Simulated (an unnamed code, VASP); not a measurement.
## One calculation of Li2SnHgTe4, two programs

INCAR

```
SYSTEM = Li2SnHgTe4
  PREC = Accurate
  ENCUT = 520
  EDIFF = 1E-7
  ISMEAR = 0
  SIGMA = 0.01
  LREAL = .FALSE.
  LASPH = .TRUE.
  NELM = 80
  ALGO = Normal
  ISIF = 2
  LWAVE = .FALSE.
  LCHARG = .FALSE.
  GGA = PE
  NBANDS = 38
```

Contents of KPOINTS:

```
regular mesh
0
G
  6 6 6
  0 0 0
```

POSCAR

```
Li2SnHgTe4
1.0
   -3.2031139620      3.2031139620      6.4294680175
    3.2031139620     -3.2031139620      6.4294680175
    3.2031139620      3.2031139620     -6.4294680175
Li Hg Sn Te
2 1 1 4
Direct
    0.7500000000      0.2500000000      0.5000000000
    0.2500000000      0.7500000000      0.5000000000
    0.0000000000      0.0000000000      0.0000000000
    0.5000000000      0.5000000000      0.0000000000
    0.8742190577      0.8742190577      0.4873468184
    0.1257809423      0.6131277607      0.0000000000
    0.6131277607      0.1257809423      0.0000000000
    0.3868722393      0.3868722393      0.5126531816
```

Input for the unnamed code:

```yaml
crystal:
  lattice:
    - [-3.203113962, 3.203113962, 6.4294680175]
    - [3.203113962, -3.203113962, 6.4294680175]
    - [3.203113962, 3.203113962, -6.4294680175]
  atoms:
    - { symbol: Li, position: [0.75, 0.25, 0.5] }
    - { symbol: Li, position: [0.25, 0.75, 0.5] }
    - { symbol: Hg, position: [0.0, 0.0, 0.0] }
    - { symbol: Sn, position: [0.5, 0.5, 0.0] }
    - { symbol: Te, position: [0.8742190577, 0.8742190577, 0.4873468184] }
    - { symbol: Te, position: [0.1257809423, 0.6131277607, 0.0] }
    - { symbol: Te, position: [0.6131277607, 0.1257809423, 0.0] }
    - { symbol: Te, position: [0.3868722393, 0.3868722393, 0.5126531816] }
kpoints:
  mp_grid: { grid: [6, 6, 6] }
  band_path:
    path:
      - [0.0, 0.0, 0.0]
      - [0.0, 0.0, 0.5]
      - [0.25, 0.25, 0.25]
      - [0.0, 0.5, 0.0]
      - [0.5, 0.5, -0.5]
      - [0.3120489889, 0.6879510111, -0.3120489889]
      - [-0.3120489889, 0.3120489889, 0.3120489889]
      - [-0.1240979778, 0.1240979778, 0.5]
      - [0.5, 0.5, -0.1240979778]
    npoints: 1
hamiltonian:
  xc: pbe
scf:
  occupations: { method: fixed }
  n_extra_bands: 6
output:
  forces: true
  stress: true
  eigenvalues: true
```

Alike in both runs: task single point; functional PBE; k mesh 6 × 6 × 6; no spin polarisation.

|  | VASP | unnamed code |
| --- | --- | --- |
| version | VASP 6.6.1 | unnamed code |
| potentials or method | VASP PAW PBE potentials, release 64 (Li_sv, Hg, Sn_d, Te) | plane waves, PAW |
| plane-wave cutoff (eV) | 520 | 420 |
| occupations | gaussian, width 0.01 eV | fixed |
| valence electrons in the cell | 56 | 104 |

The unnamed code gave:

| Item | Value |
| --- | --- |
| gap on the k mesh at the Fermi level (eV) | 0.56 |
| rms of the force components (eV/Å) | 0.082 |

Q: Estimate VASP's values.

A: gap on the k mesh at the Fermi level (eV): 0.55; rms of the force components (eV/Å): 0.085.

Atom by atom the forces differ by 0.004 eV/Å (rms over components). VASP's potentials hold 56 valence electrons a cell and the unnamed code's 104, so a difference there can come from the potentials and not from the codes.

Neither program's run includes spin-orbit coupling. Noted on VASP's run: the cutoff is under 1.25 times that of the potentials, so the pressure is a little rough.

Run times:

|  | unnamed code | VASP |
| --- | --- | --- |
| wall time | 33 s | not given |
| run on | 2 threads | 1 core |
| processor | Arm Neoverse V2 | AMD EPYC 9R14 (Zen 4) |
| launch command | `dft run input.yaml --threads 2 --pin off --max-ram 3686MiB --backend cpu --events-out ev --progress --plain --runs-dir out` | `mpirun -np 1 vasp_std > vasp.out` |

Each time is that of a single run on a shared host, so it is rough. A run may also have computed things that aren't shown. The unnamed code was a development build.
